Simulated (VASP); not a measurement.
Here is a VASP 6.6.1 calculation.

Contents of INCAR:

```
ALGO = Normal ; EDIFF = 1E-7
ENCUT = 520 ; GGA = PE
ISIF = 2 ; ISMEAR = -1
LASPH = T ; LCHARG = T
LELF = T ; LREAL = Auto
LVHAR = T ; LWAVE = F
NBANDS = 222 ; NELECT = 384.0
NELM = 100 ; PREC = Accurate
SIGMA = 0.01
```

The input KPOINTS:

```
k-points
0
Gamma
  3 3 3
```

File POSCAR:

```
Ti16PO31
1.0
   -5.2971993865      4.8490000000      4.6827502206
    3.8808006135     -4.8490000000      4.6827502206
    5.2971993865      4.8490000000     -4.6827502206
Ti O P
16 31 1
Direct
    0.1315000000      0.2635000000      0.1770000000
    0.6315000000      0.7635000000      0.1770000000
    0.6315000000      0.2635000000      0.6770000000
    0.1315000000      0.7635000000      0.6770000000
    0.4135000000      0.4865000000      0.6180000000
    0.9135000000      0.9865000000      0.6180000000
    0.9135000000      0.4865000000      0.1180000000
    0.4135000000      0.9865000000      0.1180000000
    0.8685000000      0.7365000000      0.8230000000
    0.3685000000      0.2365000000      0.8230000000
    0.3685000000      0.7365000000      0.3230000000
    0.8685000000      0.2365000000      0.3230000000
    0.5865000000      0.5135000000      0.3820000000
    0.0865000000      0.0135000000      0.3820000000
    0.0865000000      0.5135000000      0.8820000000
    0.5865000000      0.0135000000      0.8820000000
    0.3145000000      0.1690000000      0.2015000000
    0.8145000000      0.6690000000      0.2015000000
    0.8145000000      0.1690000000      0.7015000000
    0.3145000000      0.6690000000      0.7015000000
    0.5325000000      0.5810000000      0.8955000000
    0.0325000000      0.0810000000      0.8955000000
    0.0325000000      0.5810000000      0.3955000000
    0.5325000000      0.0810000000      0.3955000000
    0.6855000000      0.8310000000      0.7985000000
    0.1855000000      0.3310000000      0.7985000000
    0.1855000000      0.8310000000      0.2985000000
    0.6855000000      0.3310000000      0.2985000000
    0.4675000000      0.4190000000      0.1045000000
    0.9675000000      0.9190000000      0.1045000000
    0.9675000000      0.4190000000      0.6045000000
    0.4675000000      0.9190000000      0.6045000000
    0.0950000000      0.9440000000      0.5760000000
    0.0950000000      0.4440000000      0.0760000000
    0.5950000000      0.9440000000      0.0760000000
    0.1320000000      0.3060000000      0.4010000000
    0.6320000000      0.8060000000      0.4010000000
    0.6320000000      0.3060000000      0.9010000000
    0.1320000000      0.8060000000      0.9010000000
    0.4050000000      0.5560000000      0.4240000000
    0.9050000000      0.0560000000      0.4240000000
    0.9050000000      0.5560000000      0.9240000000
    0.4050000000      0.0560000000      0.9240000000
    0.8680000000      0.6940000000      0.5990000000
    0.3680000000      0.1940000000      0.5990000000
    0.3680000000      0.6940000000      0.0990000000
    0.8680000000      0.1940000000      0.0990000000
    0.5950000000      0.4440000000      0.5760000000
```

Potentials or basis: VASP PAW PBE potentials, release 64 (Ti_sv, O, P).

Command:

```bash
$ cat potpaw_PBE.64/Ti_sv/POTCAR potpaw_PBE.64/O/POTCAR potpaw_PBE.64/P/POTCAR > POTCAR
$ mpirun -np 1 vasp_std > vasp.out
```

(1) Estimate the largest force.

## Answers

(1) 15.617 eV/Å.

Caveat: the cell carries a net charge on a neutralising background, which shifts energy and pressure.

The PBE single point behind this (48 atoms in its input) took 40 min of wall time on one MPI rank of Intel Xeon 6975P-C (Granite Rapids). The host was shared with other jobs, which can slow a run.
